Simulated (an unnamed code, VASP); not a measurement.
# Re: VASP beside the unnamed code

```
CELL_PARAMETERS angstrom
-0.09442 1.92893 1.92893
1.92893 -0.09442 1.92893
1.92893 1.92893 -0.09442
ATOMIC_POSITIONS crystal
Re 0.00000 0.00000 0.00000
```

Alike in both runs: task single point; functional r2SCAN; k mesh 22 × 22 × 22; occupations gaussian, width 0.15 eV; no spin polarisation.

|  | VASP | unnamed code |
| --- | --- | --- |
| version | VASP 6.6.1 | unnamed code |
| potentials or method | VASP PAW PBE potentials, release 64 (Re) | scalar-relativistic, plane waves, PAW |
| plane-wave cutoff (eV) | 520 | 500 |
| valence electrons in the cell | 7 | 15 |

The unnamed code gave:

| Item | Value |
| --- | --- |
| gap on the k mesh at the Fermi level (eV) | none |
| pressure (GPa) | -13.6 |
| traceless stress, the component that is largest in VASP (GPa) | 8.96 |

Estimate VASP's values.

gap on the k mesh at the Fermi level (eV): none; pressure (GPa): -13.8; traceless stress, the component that is largest in VASP (GPa): 8.86.

VASP's potentials were made for PBE, not for r2SCAN. A gap of «none» marks a metal or a gap that the smearing closes. VASP's potentials hold 7 valence electrons a cell and the unnamed code's 15, so a difference there can come from the potentials and not from the codes.

Neither program's run includes spin-orbit coupling.

Run times:

- unnamed code: 10 s of wall time on 1 thread of a virtual AMD Turin (Zen 5), started by `dft run input.yaml --threads 1 --pin off --max-ram 2560MiB --backend cpu --events-out ev --progress --plain --runs-dir out`.

Each run was timed once on a shared host, so it is rough. A time includes anything else that the run computed. The unnamed code was a development build. These times show the scale of the cost.
